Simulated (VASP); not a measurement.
# Si11N16 (a cell with a defect) in VASP: notebook

The runs below take Si11N16 (a cell with a defect) through single point, with PBE, LDA, PBEsol.

Everything below comes from runs of VASP 6.6.1. Logs are shortened: lines on timing, memory, paths and dates and some standing lists are left out, and cuts for length are marked.

## (1) The cell of the first run

The cell holds a defect, 27 atoms: a = 7.664 Å, b = 7.664 Å, c = 5.853 Å, α = 90.00°, β = 90.00°, γ = 120.00°.

## (2) Single point, PBE

INCAR reads:

```
ALGO = Normal
EDIFF = 1E-6
ENCUT = 520
GGA = PE
GGA_COMPAT = False
ISIF = 2
ISMEAR = -1
LASPH = True
LCHARG = False
LREAL = False
LWAVE = False
NBANDS = 81
NELECT = 128.0
NELM = 120
PREC = Accurate
SIGMA = 0.01
```

KPOINTS reads:

```
Automatic mesh
0
Gamma
  1 1 1
  0.25 0.25 0.25
```

POSCAR reads:

```
Si11N16
1.0
    7.6639217100      0.0000000000      0.0000000000
   -3.8319608600      6.6371509000      0.0000000000
    0.0000000000      0.0000000000      5.8525451500
Si N
11 16
Direct
    0.2161851891      0.8300652016      0.3811092342
    0.4190243463      0.2374887996      0.1246172360
    0.8432782305      0.6008611315      0.1265898820
    0.1807620251      0.4165856768      0.3720552246
    0.5892598833      0.7541344284      0.3766855178
    0.7700179170      0.1665084939      0.1241582903
    0.2183964783      0.8301307418      0.8675027479
    0.4696724513      0.3205055953      0.6250361007
    0.1804310315      0.4176108155      0.8746900483
    0.5902517622      0.7539409719      0.8683946676
    0.7721660989      0.1705230176      0.6248348208
    0.3313510425      0.6737442115      0.3631423501
    0.6747828581      0.3289916160      0.1286756412
    0.9724374257      0.6719957203      0.3662355343
    0.3088919451      0.9817403730      0.1244465410
    0.6629155956      0.6884919552      0.1229389918
    0.3467262424      0.3202190265      0.3685557214
    0.0349856772      0.3201863318      0.1234191248
    0.7158921653      0.0211235215      0.3737131357
    0.3331115829      0.6745275296      0.8782681497
    0.6768645090      0.3156821401      0.6320607369
    0.9765677838      0.6675365781      0.8902243155
    0.2955097788      0.9770910889      0.6245486205
    0.6245063232      0.6590956068      0.6224840487
    0.3466105306      0.3212235238      0.8811687681
    0.0410731185      0.3210612554      0.6230682390
    0.7168712034      0.0203780209      0.8744429763
```

Potentials or basis: VASP PAW PBE potentials, release 64 (Si, N).

Launch:

```bash
$ cat potpaw_PBE.64/Si/POTCAR potpaw_PBE.64/N/POTCAR > POTCAR
$ mpirun -np 1 vasp_std > vasp.out
```

OUTCAR:

```text
EDIFF = 1E-6
   ENCUT = 520
   GGA = PE
   ISIF = 2
   ISMEAR = -1
   LASPH = True
   LREAL = False
   NELECT = 128.0
   NELM = 120
   PREC = Accurate

 ion  position               nearest neighbor table
   1  0.216  0.830  0.381-  14 1.64  23 1.73  12 1.81  15 1.81   7 2.85   3 2.91   7 3.01   4 3.04
                             2 3.09
   2  0.419  0.237  0.125-  15 1.70  13 1.72  17 1.76  25 1.76   8 2.98   8 2.98   6 3.00   3 3.05
                             1 3.09   7 3.09   4 3.13   9 3.15
   3  0.843  0.601  0.127-  22 1.64  14 1.64  16 1.81  13 1.82   1 2.91   7 2.93   2 3.05   6 3.09
                             5 3.10  10 3.11
   4  0.181  0.417  0.372-  12 1.72  26 1.75  18 1.76  17 1.76   5 2.90   9 2.91   9 2.94   1 3.04
                             8 3.04  11 3.11   6 3.11   2 3.13
   5  0.589  0.754  0.377-  24 1.69  16 1.75  12 1.75  19 1.77  10 2.88   4 2.90  10 2.97   3 3.10
                             6 3.12  11 3.13
   6  0.770  0.167  0.124-  13 1.73  19 1.76  27 1.76  18 1.77  11 2.92  11 2.93   2 3.00   3 3.09
                             4 3.11   9 3.11   5 3.12  10 3.13
   7  0.218  0.830  0.868-  22 1.64  23 1.72  20 1.80  15 1.81   1 2.85   3 2.93   1 3.01   9 3.03
                             2 3.09
   8  0.470  0.321  0.625-  21 1.61  17 1.77  25 1.77  24 2.25  23 2.28   2 2.98   2 2.98   9 3.04
                             4 3.04  11 3.06
   9  0.180  0.418  0.875-  20 1.72  26 1.75  18 1.76  25 1.76  10 2.90   4 2.91   4 2.94   7 3.03
[... 7 lines left out ...]
  14  0.972  0.672  0.366-   1 1.64   3 1.64
  15  0.309  0.982  0.124-   2 1.70   1 1.81   7 1.81
  16  0.663  0.688  0.123-  10 1.75   5 1.75   3 1.81
  17  0.347  0.320  0.369-   2 1.76   4 1.76   8 1.77
  18  0.035  0.320  0.123-   4 1.76   9 1.76   6 1.77
  19  0.716  0.021  0.374-   6 1.76   5 1.77  11 1.78
  20  0.333  0.675  0.878-   9 1.72  10 1.75   7 1.80
  21  0.677  0.316  0.632-   8 1.61  11 1.61
  22  0.977  0.668  0.890-   7 1.64   3 1.64
  23  0.296  0.977  0.625-   7 1.72   1 1.73   8 2.28
  24  0.625  0.659  0.622-  10 1.69   5 1.69   8 2.25
  25  0.347  0.321  0.881-   2 1.76   9 1.76   8 1.77
  26  0.041  0.321  0.623-   4 1.75   9 1.75  11 1.79
  27  0.717  0.020  0.874-   6 1.76  10 1.77  11 1.77

  LATTYP: Found a hexagonal cell.
 ALAT       =     7.6639217100
 C/A-ratio  =     0.7636488695

  Lattice vectors:

 A1 = (   7.6639217100,   0.0000000000,   0.0000000000)
 A2 = (  -3.8319608600,   6.6371509000,   0.0000000000)
 A3 = (   0.0000000000,   0.0000000000,   5.8525451500)

Analysis of symmetry for initial positions (statically):
=====================================================================
 Subroutine PRICEL returns:
 Original cell was already a primitive cell.

 Routine SETGRP: Setting up the symmetry group for a
 hexagonal supercell.

 Subroutine GETGRP returns: Found  1 space group operations
 (whereof  1 operations were pure point group operations)
 out of a pool of 24 trial point group operations.

The static configuration has the point symmetry C_1 .

Analysis of symmetry for dynamics (positions and initial velocities):
=====================================================================
 Subroutine PRICEL returns:
 Original cell was already a primitive cell.

 Routine SETGRP: Setting up the symmetry group for a
 hexagonal supercell.

 Subroutine GETGRP returns: Found  1 space group operations
 (whereof  1 operations were pure point group operations)
 out of a pool of 24 trial point group operations.

The dynamic configuration has the point symmetry C_1 .

 Subroutine INISYM returns: Found  1 space group operations
 (whereof  1 operations are pure point group operations),
 and found     1 'primitive' translations

----------------------------------------------------------------------------------------

                                     Primitive cell

  volume of cell :     297.6991

  direct lattice vectors                    reciprocal lattice vectors
     7.663921710  0.000000000  0.000000000     0.130481500  0.075333529  0.000000000
    -3.831960860  6.637150900  0.000000000     0.000000000  0.150667058  0.000000000
     0.000000000  0.000000000  5.852545150     0.000000000  0.000000000  0.170865833

  length of vectors
     7.663921710  7.663921718  5.852545150     0.150667058  0.150667058  0.170865833

  position of ions in fractional coordinates (direct lattice)
     0.216185189  0.830065202  0.381109234
     0.419024346  0.237488800  0.124617236
     0.843278230  0.600861131  0.126589882
     0.180762025  0.416585677  0.372055225
     0.589259883  0.754134428  0.376685518
     0.770017917  0.166508494  0.124158290
[... 19 lines left out ...]
     0.041073119  0.321061255  0.623068239
     0.716871203  0.020378021  0.874442976

  ion indices of the primitive-cell ions
   primitive index   ion index
                 1           1
                 2           2
                 3           3
                 4           4
                 5           5
                 6           6
[... 19 lines left out ...]
                26          26
                27          27

----------------------------------------------------------------------------------------

 KPOINTS: Automatic mesh

Automatic generation of k-mesh.
 Grid dimensions read from file:
 generate k-points for:    1    1    1

 Generating k-lattice:

  Cartesian coordinates                     Fractional coordinates (reciprocal lattice)
     0.130481500  0.075333529  0.000000000     1.000000000 -0.000000000  0.000000000
     0.000000000  0.150667058  0.000000000     0.000000000  1.000000000  0.000000000
     0.000000000  0.000000000  0.170865833     0.000000000  0.000000000  1.000000000

  Length of vectors
     0.150667058  0.150667058  0.170865833

  Shift w.r.t. Gamma in fractional coordinates (k-lattice)
     0.250000000  0.250000000  0.250000000

 Subroutine IBZKPT returns following result:
 ===========================================

 Found      6 irreducible k-points:

 Following reciprocal coordinates:
            Coordinates               Weight
  0.250000  0.250000  0.250000      2.000000
 -0.250000  0.500000  0.250000      2.000000
  0.500000  0.250000  0.250000      2.000000
 -0.250000 -0.250000  0.250000      2.000000
  0.250000  0.500000  0.250000      2.000000
  0.500000 -0.250000  0.250000      2.000000
   k-points           NKPTS =      6   k-points in BZ     NKDIM =      6   number of bands    NBANDS=     81
   number of dos      NEDOS =    301   number of ions     NIONS =     27
   total plane-waves  NPLWV = 172800
   dimension x,y,z NGX =    60 NGY =   60 NGZ =   48
   dimension x,y,z NGXF=   120 NGYF=  120 NGZF=   96
   ions per type =              11  16
   NGX,Y,Z   is equivalent  to a cutoff of  13.02, 13.02, 13.63 a.u.
   NGXF,Y,Z  is equivalent  to a cutoff of  26.03, 26.03, 27.27 a.u.
 SYSTEM =  unknown system
   PREC   = accura    normal or accurate (medium, high low for compatibility)
   ISTART =      0    job   : 0-new  1-cont  2-samecut
   ICHARG =      2    charge: 1-file 2-atom 10-const
   ISPIN  =      1    spin polarized calculation?
   LNONCOLLINEAR =      F non collinear calculations
   LSORBIT =      F    spin-orbit coupling
   LASPH  =      T    aspherical Exc in radial PAW
   ENCUT  =  520.0 eV  38.22 Ry    6.18 a.u.  14.25 14.25 10.88*2*pi/ulx,y,z
   NELM   =    120;   NELMIN=  2; NELMDL= -5     # of ELM steps
   EDIFF  = 0.1E-05   stopping-criterion for ELM
   LREAL  =      F    real-space projection
   EDIFFG = 0.1E-04   stopping-criterion for IOM
   NSW    =      0    number of steps for IOM
   IBRION =     -1    ionic relax: 0-MD 1-quasi-New 2-CG
   NFREE  =      0    steps in history (QN), initial steepest desc. (CG)
   ISIF   =      2    stress and relaxation
   ISYM   =      2    0-nonsym 1-usesym 2-fastsym
   POTIM  = 0.5000    time-step for ionic-motion
   TEBEG  =    0.0;   TEEND  =   0.0 temperature during run
   PSTRESS=    0.0 pullay stress
   NELECT =     128.0000    total number of electrons
   NUPDOWN=      -1.0000    fix difference up-down
   EMIN   =  10.00;   EMAX   =-10.00  energy-range for DOS
   EFERMI =   0.00;   METHOD = LEGACY
   ISMEAR =    -1;   SIGMA  =   0.01  broadening in eV -4-tet -1-fermi 0-gaus
   EFERMI_NEDOS =   21; number of points for ismear=-14 and -15
   IALGO  =     38    algorithm
   IMIX   =      4    mixing-type and parameters
     AMIX     =   0.40;   BMIX     =  1.00
     AMIX_MAG =   1.60;   BMIX_MAG =  1.00
  volume/ion in A,a.u.               =      11.03        74.41
  Fermi-wavevector in a.u.,A,eV,Ry     =   1.235622  2.334987 20.772856  1.526762
  Thomas-Fermi vector in A             =   2.370264
   LORBIT       =      0    0 simple, 1 ext, 2 COOP (PROOUT), +10 PAW based schemes
   GGA     = PE    functional components
   LHFCALC =     F    Hartree Fock is set to
   AEXX    =    0.0000 exact exchange contribution
   IVDW    =     0    specifies the selected vdW correction
   LEPSILON=     F    determine dielectric tensor
   LRPA    =     F    only Hartree local field effects (RPA)
 non-spin polarized calculation
  energy-cutoff  :      520.00
  volume of cell :      297.70
 maximum number of plane-waves:      8005
 NGX is ok and might be reduce to    60
   NGX = 29   NGY = 29   NGZ = 21

 number of electron     127.9999997 magnetization

 Free energy of the ion-electron system (eV)
  ---------------------------------------------------
  ext. energy  EPLUGINS =         0.00000000
  ---------------------------------------------------
  free energy    TOTEN  =      -187.58067411 eV

  energy without entropy =     -187.58067411  energy(sigma->0) =     -187.58067411

 E-fermi :   7.1715     XC(G=0): -10.6883

 val. band max:        6.8950896460   @ k =  -0.2500  -0.2500   0.2500
 cond. band min:      10.2311128912   @ k =   0.5000  -0.2500   0.2500
 fundamental gap:      3.3360232452
 Fermi energy:         7.1714906637

 k-point     1 :       0.2500    0.2500    0.2500
  band No.  band energies     occupation
      1     -11.9869      2.00000
      2     -11.6063      2.00000
      3     -10.7564      2.00000
      4     -10.6789      2.00000
      5     -10.4106      2.00000
      6      -9.8794      2.00000
[... 463 lines left out ...]
     75      12.1654      0.00000
     76      12.3149      0.00000
 [bands above 76 left out]

------------------------ aborting loop because EDIFF is reached ----------------------------------------

  FORCE on cell =-STRESS in cart. coord.  units (eV):
  Direction    XX          YY          ZZ          XY          YZ          ZX
  --------------------------------------------------------------------------------------
  -------------------------------------------------------------------------------------
  Total       46.6814484     39.4246785     41.1202546      6.7025852     -0.0808001     -0.0720950
  in kB      251.2334029    212.1784238    221.3037910     36.0724303     -0.4348558     -0.3880060
  external PRESSURE =     228.2385392 kB  Pullay stress =       0.0000000 kB

 VOLUME and BASIS-vectors are now :
 -----------------------------------------------------------------------------
  energy-cutoff  :      520.00
  volume of cell :      297.70
      direct lattice vectors                 reciprocal lattice vectors
     7.663921710  0.000000000  0.000000000     0.130481500  0.075333529  0.000000000
    -3.831960860  6.637150900  0.000000000     0.000000000  0.150667058  0.000000000
     0.000000000  0.000000000  5.852545150     0.000000000  0.000000000  0.170865833

 POSITION                                       TOTAL-FORCE (eV/Angst)
 -----------------------------------------------------------------------------------
     -1.52395      5.50927      2.23046         0.037282     -0.025955     -0.004473
      2.30132      1.57625      0.72933        -0.048614      0.131525      0.003738
      4.16034      3.98801      0.74087         0.003018     -0.048134      0.002161
     -0.21099      2.76494      2.17747        -0.088724      0.028253      0.006788
      1.62623      5.00530      2.20457         0.066536     -0.079051      0.042702
      5.26330      1.10514      0.72664         0.095349      0.097806     -0.016689
[... 19 lines left out ...]
     -0.91551      2.13093      3.64654        -0.083675     -0.041714      0.043808
      5.41596      0.13525      5.11772        -0.024928      0.097151      0.041249
 -----------------------------------------------------------------------------------
    total drift:                                0.000138     -0.000507     -0.000251

  FREE ENERGIE OF THE ION-ELECTRON SYSTEM (eV)
  ---------------------------------------------------
  free  energy   TOTEN  =      -187.5806741134 eV

  energy  without entropy=     -187.5806741134  energy(sigma->0) =     -187.58067411
```

It took 6.8 min on 1 thread of AMD EPYC 7R43 (Zen 3), shared host; peak memory 0.42 GiB.

What came out:

```yaml
Free_energy: -187.5807 eV
Largest_force: 0.366 eV/Å
```

Forces on the atoms (eV/Å):
```
Si   0.037 -0.026 -0.004
Si  -0.049  0.132  0.004
Si   0.003 -0.048  0.002
Si  -0.089  0.028  0.007
Si   0.067 -0.079  0.043
Si   0.095  0.098 -0.017
Si  -0.011 -0.030  0.053
Si  -0.139 -0.335  0.049
Si  -0.091  0.037 -0.020
Si   0.065 -0.088  0.033
Si   0.107  0.046 -0.033
N   -0.033  0.047  0.096
N    0.064  0.097 -0.060
N    0.140  0.119  0.046
N    0.127 -0.082 -0.029
N   -0.010 -0.003  0.028
N   -0.052 -0.075 -0.058
N   -0.129 -0.046  0.046
N   -0.021  0.016  0.009
N   -0.027  0.005  0.090
N   -0.046  0.078 -0.115
N    0.014  0.103 -0.183
N    0.097  0.090 -0.035
N   -0.010 -0.023 -0.019
N   -0.002 -0.116 -0.016
N   -0.084 -0.042  0.044
N   -0.025  0.097  0.041
```

Caveat: the cell carries a net charge on a neutralising background, which shifts energy and pressure; the cell is charged against a uniform background, so pressure and absolute levels hang on convention.

## (3) Single point, PBE

INCAR reads:

```
SYSTEM = Si11N16
ALGO = Normal
EDIFF = 1E-6
ENCUT = 520
GGA = PE
GGA_COMPAT = .False.
ISIF = 2
ISMEAR = -1
LASPH = .True.
LCHARG = .True.
LELF = .True.
LREAL = .False.
LVHAR = .True.
LWAVE = .False.
NBANDS = 81
NELECT = 128.0
NELM = 120
PREC = Accurate
SIGMA = 0.01
```

KPOINTS is that of step 2.

POSCAR reads:

```
Si11N16
1.0
    7.6639217100      0.0000000000      0.0000000000
   -3.8319608600      6.6371509000      0.0000000000
    0.0000000000      0.0000000000      5.8525451500
Si N
11 16
Direct
    0.2160609424      0.8169527982      0.3718988823
    0.4129883257      0.2334283224      0.1257355528
    0.8390341095      0.6007946874      0.1268142288
    0.1780407934      0.4118381578      0.3740459824
    0.5995038310      0.7659244270      0.3796396171
    0.7684649329      0.1754658011      0.1241442793
    0.2173817323      0.8168874087      0.8761750433
    0.4128663945      0.2273208825      0.6261222948
    0.1777827758      0.4123252644      0.8731033882
    0.6001136053      0.7656911944      0.8654046864
    0.7656256390      0.1753535542      0.6245812559
    0.3356784260      0.6693210787      0.3656976487
    0.6692196888      0.3336845935      0.1281201564
    0.9733088280      0.6657603641      0.3640956106
    0.3143660349      0.9767606760      0.1244872071
    0.6659458192      0.6948446810      0.1229036225
    0.3270745320      0.2965016209      0.3747499496
    0.0335428116      0.3261652526      0.1236270685
    0.7122030840      0.0310179779      0.3694495206
    0.3365781770      0.6694859085      0.8750143517
    0.6530781620      0.3070245096      0.6290449549
    0.9758154398      0.6626320640      0.8916913695
    0.2854026753      0.9625181190      0.6247229037
    0.6600561776      0.7035053249      0.6223600001
    0.3273867200      0.2973997472      0.8769213852
    0.0345381272      0.3251553313      0.6233602487
    0.7128622891      0.0304279657      0.8784212455
```

Potentials or basis: VASP PAW PBE potentials, release 64 (Si, N).

Launch:

```bash
$ cat potpaw_PBE.64/Si/POTCAR potpaw_PBE.64/N/POTCAR > POTCAR
$ mpirun -np 1 vasp_std > vasp.out
```

Wall time 8.2 min (1 thread of AMD EPYC 7R43 (Zen 3), shared host); peak memory 0.42 GiB.

The run converged. Its results:

```
Free energy   : -188.4474 eV
Largest force : 0.171 eV/Å
```

Forces on the atoms (eV/Å):
```
Si  -0.020 -0.049  0.039
Si  -0.059  0.108 -0.018
Si  -0.021 -0.084 -0.040
Si  -0.038  0.014  0.004
Si   0.011 -0.034  0.002
Si   0.109  0.089 -0.024
Si  -0.047 -0.058  0.042
Si  -0.035  0.078  0.002
Si  -0.029  0.020  0.000
Si   0.022 -0.073  0.048
Si   0.122  0.058 -0.039
N   -0.040  0.015  0.099
N    0.050  0.084 -0.070
N    0.091  0.053  0.051
N    0.040 -0.146 -0.026
N   -0.028  0.017  0.034
N    0.043  0.009 -0.065
N   -0.082 -0.081  0.043
N   -0.021  0.022 -0.011
N   -0.022  0.015  0.110
N   -0.028  0.000 -0.060
N    0.009  0.050 -0.163
N    0.046 -0.080 -0.037
N   -0.018  0.012 -0.005
N    0.042 -0.041 -0.045
N   -0.067 -0.085  0.044
N   -0.031  0.088  0.084
```

Levels at points of the mesh, in eV from the Fermi level:
| k point | band 62 | band 63 | band 64 | band 65 | band 66 | band 67 |
| --- | --- | --- | --- | --- | --- | --- |
| (0.25, 0.25, 0.25) | -1.14 | -1.04 | -0.28 | 3.55 | 3.75 | 3.81 |

Caveat: the cell carries a net charge on a neutralising background, which shifts energy and pressure; the cell is charged against a uniform background, so pressure and absolute levels hang on convention.

(Continued in part 2 of 2.)
